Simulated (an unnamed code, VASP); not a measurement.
# HC: VASP beside the unnamed code

```
CELL_PARAMETERS angstrom
12.00000 0.00000 0.00000
0.00000 12.50000 0.00000
0.00000 0.00000 13.00000
ATOMIC_POSITIONS crystal
C 0.50000 0.50000 0.54640
C 0.50000 0.50000 0.45360
H 0.50000 0.50000 0.37126
H 0.50000 0.50000 0.62874
```

Alike in both runs: task single point; functional RPBE; k mesh 1 × 1 × 1; no spin polarisation.

|  | VASP | unnamed code |
| --- | --- | --- |
| version | VASP 6.6.1 | unnamed code |
| potentials or method | VASP PAW PBE potentials, release 64 (C_h, H_h) | scalar-relativistic, plane waves, PAW |
| plane-wave cutoff (eV) | 1000 | 420 |
| occupations | gaussian, width 0.01 eV | fixed |
| valence electrons in the cell | 10 | 10 |

|  | VASP | unnamed code | unnamed code less VASP |
| --- | --- | --- | --- |
| rms of the force components (eV/Å) | 0.145 | 0.142 | -0.0030 |

VASP's potentials were made for PBE, not for RPBE. Atom by atom the forces differ by 0.008 eV/Å (rms over components).

Run times:

|  | VASP | unnamed code |
| --- | --- | --- |
| wall time | not given | 0.81 s |
| run on | 1 core | 8 threads |
| processor | Intel Xeon Platinum 8259CL (Skylake/Cascade Lake) | Arm Neoverse V2 |
| launch command | `mpirun -np 1 vasp_gam > vasp.out` | `dft run input.yaml --threads 8 --pin off --max-ram 12288MiB --backend cpu --events-out ev --progress --plain --runs-dir out` |

Each time is that of a single run on a shared host, so it is rough. A run may also have computed things that aren't shown. The unnamed code was a development build.
